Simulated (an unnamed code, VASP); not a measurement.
**Two plane-wave programs on MgSe**

```
CELL_PARAMETERS angstrom
-0.02731 2.97646 3.00377
2.97646 -0.02731 3.00377
2.94915 2.94915 0.00000
ATOMIC_POSITIONS crystal
Mg 0.99839 0.99839 0.00161
Se 0.25161 0.25161 0.24839
```

Change from the starting cell: strained cell.

Alike in both runs: functional r2SCAN; k mesh 6 × 6 × 6; occupations gaussian, width 0.02 eV; no spin polarisation.

The unnamed code relaxed the structure, and its values are those at the end. VASP's run is a single point on that final structure, the one shown.

|  | VASP | unnamed code |
| --- | --- | --- |
| version | VASP 6.6.1 | unnamed code |
| potentials or method | VASP PAW PBE potentials, release 64 (Mg, Se) | scalar-relativistic, plane waves, PAW |
| plane-wave cutoff (eV) | 660 | 500 |
| valence electrons in the cell | 8 | 26 |

```csv
,VASP,unnamed code,unnamed code less VASP
gap on the k mesh at the Fermi level (eV),3.19,3.21,+0.018
least direct gap on the mesh (eV),3.19,3.21,+0.018
pressure (GPa),-0.8,-0.6,+0.23
```

VASP's potentials were made for PBE, not for r2SCAN. The functional is the same, so the differences come from potentials, cutoffs and numerics. VASP's potentials hold 8 valence electrons a cell and the unnamed code's 26, so a difference there can come from the potentials and not from the codes. The unnamed code's warnings: stress scf threshold loose.

Cost of the runs:

- unnamed code: 8.8 s of wall time on 3 threads of an Intel Xeon at 2.3 GHz, started by `dft run input.yaml --threads 3 --pin off --max-ram 6144MiB --backend cpu --events-out ev --progress --plain --runs-dir out`.

Each time is that of a single run on a shared host, so it is rough. The unnamed code's time covers its whole relaxation, of 2 steps. The unnamed code was a development build.
